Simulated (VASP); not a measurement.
# Al2Cu in VASP: a series of runs, part 2 of 2

VASP 6.6.1. The steps go on from the part before.

**3. Single point, PBE+D3(BJ)**

The input, INCAR:

```
SYSTEM = Al2Cu
PREC = Accurate ; ENCUT = 520
EDIFF = 1E-6 ; ISMEAR = -1
SIGMA = 0.1 ; LREAL = .FALSE.
LASPH = .TRUE. ; NELM = 60
ALGO = Normal ; ISIF = 2
LWAVE = .FALSE. ; LCHARG = .FALSE.
GGA = PE ; IVDW = 12
NBANDS = 46
```

The input, KPOINTS:

```
Automatic mesh
0
G
  2 2 1
  0 0 0
```

The input, POSCAR:

```
Al2Cu
1.0
    5.7426620000      0.0000000000      0.0000000000
    0.0000000000      5.7021880000      0.0000000000
    0.0000000000      0.0000000000     16.3069960000
Al Cu
8 4
Direct
    0.7641229799      0.7550259655      0.1439259567
    0.2709196536      0.7244236774      0.1352609641
    0.2631358071      0.2534114975      0.1562703517
    0.8214831380      0.2331911891      0.1647759035
    0.4016430011      0.8077425718      0.3463912053
    0.8735321703      0.6754950907      0.3612008000
    0.7359653067      0.1965035176      0.3237812777
    0.2494661883      0.3307151571      0.3423499951
    0.0000000000      0.5000010522      0.0613233731
    0.4999946018      0.0000000000      0.0613233731
    0.5492052292      0.4927582184      0.2374318360
    0.0651091776     -0.0474730051      0.2494144231
```

Potentials or basis: VASP PAW PBE potentials, release 64 (Al, Cu).

Started as:

```console
$ cat potpaw_PBE.64/Al/POTCAR potpaw_PBE.64/Cu/POTCAR > POTCAR
$ mpirun -np 1 vasp_std > vasp.out
```

OUTCAR:

```text
SYSTEM = Al2Cu
   PREC = Accurate
   ENCUT = 520
   EDIFF = 1E-6
   ISMEAR = -1
   LREAL = .FALSE.
   LASPH = .TRUE.
   NELM = 60
   ISIF = 2
   GGA = PE
   IVDW = 12
 IVDW          = 12

 ion  position               nearest neighbor table
   1  0.764  0.755  0.144-   9 2.40  10 2.46  11 2.47  12 2.69   4 2.77   2 2.84   2 2.92   4 3.01

   2  0.271  0.724  0.135-   9 2.35  10 2.38  12 2.56  11 2.66   3 2.71   1 2.84   1 2.92   3 3.04

   3  0.263  0.253  0.156-  11 2.51  10 2.52   4 2.54  12 2.56   9 2.58   2 2.71   2 3.04   8 3.07
                             4 3.21
   4  0.821  0.233  0.165-  11 2.46   9 2.49  12 2.53   3 2.54   7 2.65   1 2.77  10 2.83   1 3.01
                             3 3.21
   5  0.402  0.808  0.346-  12 2.63  11 2.66   6 2.82   8 2.86   7 2.96   8 3.11   6 3.13
   6  0.874  0.675  0.361-  12 2.65   5 2.82   7 2.91   8 2.94  11 2.94   7 3.13   5 3.13
   7  0.736  0.197  0.324-  11 2.45  12 2.64   4 2.65   6 2.91   8 2.91   5 2.96   8 3.06   6 3.13

   8  0.249  0.331  0.342-  11 2.60  12 2.84   5 2.86   7 2.91   6 2.94   7 3.06   3 3.07   5 3.11

   9  0.000  0.500  0.061-   2 2.35   1 2.40   4 2.49   3 2.58
[... 390 lines left out ...]
     46       3.5968      0.00000

------------------------ aborting loop because EDIFF is reached ----------------------------------------

 Edisp (eV)   -2.69752

 E8    (eV) :    -1.2485

  FORCE on cell =-STRESS in cart. coord.  units (eV):
  Direction    XX          YY          ZZ          XY          YZ          ZX
  --------------------------------------------------------------------------------------
  -------------------------------------------------------------------------------------
  Total      -9.62109    -9.82912    -1.84322     0.57425    -0.61113    -2.16587
  in kB     -28.86729   -29.49149    -5.53042     1.72298    -1.83364    -6.49853
  external pressure =      -21.30 kB  Pullay stress =        0.00 kB

 VOLUME and BASIS-vectors are now :
 -----------------------------------------------------------------------------
  energy-cutoff  :      520.00
  volume of cell :      533.98
      direct lattice vectors                 reciprocal lattice vectors
     5.742662000  0.000000000  0.000000000     0.174135270  0.000000000  0.000000000
     0.000000000  5.702188000  0.000000000     0.000000000  0.175371279  0.000000000
     0.000000000  0.000000000 16.306996000     0.000000000  0.000000000  0.061323373

 POSITION                                       TOTAL-FORCE (eV/Angst)
 -----------------------------------------------------------------------------------
      4.38810      4.30530      2.34700         0.186090      0.105285      0.012808
      1.55580      4.13080      2.20570         0.260274      0.548816      0.345552
      1.51110      1.44500      2.54830         1.095653     -0.520259     -0.313852
      4.71750      1.32970      2.68700        -1.206861     -0.115037     -0.969928
      2.30650      4.60590      5.64860        -0.362300      0.098138     -0.099516
      5.01640      3.85180      5.89010         0.072891      0.188993     -0.550516
      4.22640      1.12050      5.27990         0.325999     -0.404542      0.726587
      1.43260      1.88580      5.58270        -0.130186     -0.418847     -0.331787
      0.00000      2.85110      1.00000        -0.006210     -0.514668      0.151780
      2.87130      0.00000      1.00000         0.398340      0.407201      0.532976
      3.15390      2.80980      3.87180        -0.416725      0.315309      0.111348
      0.37390      5.43149      4.06720        -0.216966      0.309610      0.384547
 -----------------------------------------------------------------------------------
    total drift:                                0.000017      0.000706      0.000904

  FREE ENERGIE OF THE ION-ELECTRON SYSTEM (eV)
  ---------------------------------------------------
  free  energy   TOTEN  =       -43.7846727302 eV

  energy  without entropy=      -43.6710957578  energy(sigma->0) =      -43.72788424
```

It took 2.4 min on 1 thread of AMD EPYC 9R45 (Zen 5), shared host; peak memory 0.5 GiB.

Results:

| Property | Result |
| --- | --- |
| Free energy | -43.7847 eV |
| Largest force | 1.553 eV/Å |
| Band gap on the k mesh | zero (bands 34 and 35 overlap by 1.08 eV) |
| Dispersion energy per atom | -0.225 eV |

Forces in eV/Å, atoms in the order of the input:
```
Al   0.186  0.105  0.013
Al   0.260  0.549  0.346
Al   1.096 -0.520 -0.314
Al  -1.207 -0.115 -0.970
Al  -0.362  0.098 -0.100
Al   0.073  0.189 -0.551
Al   0.326 -0.405  0.727
Al  -0.130 -0.419 -0.332
Cu  -0.006 -0.515  0.152
Cu   0.398  0.407  0.533
Cu  -0.417  0.315  0.111
Cu  -0.217  0.310  0.385
```

Levels at points of the mesh, in eV from the Fermi level:
| k point | band 30 | band 31 | band 32 | band 33 | band 34 | band 35 | band 36 | band 37 | band 38 | band 39 |
| --- | --- | --- | --- | --- | --- | --- | --- | --- | --- | --- |
| (0.00, 0.00, 0.00) | -2.01 | -1.90 | -0.95 | -0.80 | -0.68 | -0.17 | -0.06 | 0.77 | 1.03 | 1.15 |
| (0.50, 0.00, 0.00) | -1.91 | -1.57 | -1.41 | -1.22 | -1.08 | 0.22 | 0.38 | 0.62 | 0.76 | 1.07 |
| (0.00, 0.50, 0.00) | -1.93 | -1.63 | -1.44 | -1.25 | -1.04 | 0.05 | 0.50 | 0.61 | 0.93 | 1.07 |
| (0.50, 0.50, 0.00) | -1.73 | -1.31 | -1.20 | 0.72 | 0.91 | 0.94 | 1.16 | 1.43 | 1.61 | 1.74 |

Caveat: the k points lie up to 0.55 Å⁻¹ apart, too coarse for converged energies and pressures of a metal; there is no dipole correction, which matters where the two faces differ.

**4. Single point, PBE+D3(BJ)**

Changes to INCAR since step 3:

```diff
@@ -6,4 +6,5 @@
 ALGO = Normal ; ISIF = 2
-LWAVE = .FALSE. ; LCHARG = .FALSE.
+LWAVE = .FALSE. ; LCHARG = .TRUE.
 GGA = PE ; IVDW = 12
+LELF = .TRUE. ; LVHAR = .TRUE.
 NBANDS = 46
```

KPOINTS is that of step 3.

The input, POSCAR:

```
Al2Cu
1.0
    5.7426620000      0.0000000000      0.0000000000
    0.0000000000      5.7021880000      0.0000000000
    0.0000000000      0.0000000000     16.3069960000
Al Cu
8 4
Direct
    0.7243853112      0.7419432681      0.1192126373
    0.2454436636      0.7567972154      0.1345496129
    0.2331497135      0.2587778586      0.1471331691
    0.7648021075      0.1882435304      0.1346293333
    0.4169843184      0.7963083644      0.3196542147
    0.8204034993      0.5963324955      0.3407433227
    0.7563913739      0.1089932496      0.3491262278
    0.2008302073      0.3594760467      0.3012878644
    0.0000000000      0.5000010522      0.0613233731
    0.4999946018      0.0000000000      0.0613233731
    0.5451478774      0.4551060049      0.2315202628
    0.0357847981     -0.1028026435      0.2408843419
```

Started as:

```console
$ cat potpaw_PBE.64/Al/POTCAR potpaw_PBE.64/Cu/POTCAR > POTCAR
$ mpirun -np 1 vasp_std > vasp.out
```

Run time: 2.6 min. Hardware: 1 thread of AMD EPYC 9R45 (Zen 5), shared host; peak memory 0.5 GiB.

It converged, with:

* Free energy: -42.7585 eV
* Largest force: 2.345 eV/Å
* Band gap on the k mesh: zero (bands 34 and 35 overlap by 0.99 eV)
* Dispersion energy per atom: -0.228 eV

Forces on the atoms (eV/Å):
```
Al   0.882 -1.745  1.003
Al   0.445 -0.588 -0.376
Al   0.718 -0.805 -0.564
Al   0.890  1.596  0.796
Al  -0.929  0.601 -0.272
Al   0.295  0.313  0.251
Al   0.199  0.278 -0.598
Al  -0.455 -1.031  0.838
Cu  -0.067 -0.653 -0.388
Cu  -1.638  0.845 -1.451
Cu   0.392  0.141 -0.404
Cu  -0.731  1.047  1.164
```

Levels at points of the mesh, in eV from the Fermi level:
```
           k point  band 30  band 31  band 32  band 33  band 34  band 35  band 36  band 37  band 38  band 39
(0.00, 0.00, 0.00)    -2.11    -2.02    -1.00    -0.81    -0.58    -0.12     0.08     0.43     0.91     0.95
(0.50, 0.00, 0.00)    -2.11    -1.71    -1.45    -1.30    -0.99    -0.04     0.37     0.60     1.00     1.31
(0.00, 0.50, 0.00)    -1.86    -1.67    -1.54    -1.28    -1.08     0.10     0.46     0.63     0.92     1.12
(0.50, 0.50, 0.00)    -1.81    -1.33    -1.14     0.76     0.87     1.04     1.19     1.35     1.44     1.58
```

Caveat: the k points lie up to 0.55 Å⁻¹ apart, too coarse for converged energies and pressures of a metal; there is no dipole correction, which matters where the two faces differ.

**5. Summary**

```tsv
cell	gap on the mesh (eV)	largest force (eV/Å)
as given, atomic positions A	none	1.16
as given, atomic positions B	none	1.55
as given, atomic positions C	none	2.35
```

Alike in all rows: task single point; level PBE+D3(BJ); potentials or basis VASP PAW PBE potentials, release 64 (Al, Cu); no spin polarisation; k mesh 2 × 2 × 1; cutoff (eV) 520; smearing fermi-dirac 0.1 eV.

Caveats: all runs use coarse meshes; there is no dipole correction, which matters where the two faces differ.

Total energies depend on the potentials used, so only differences within one code and one set of settings carry meaning.
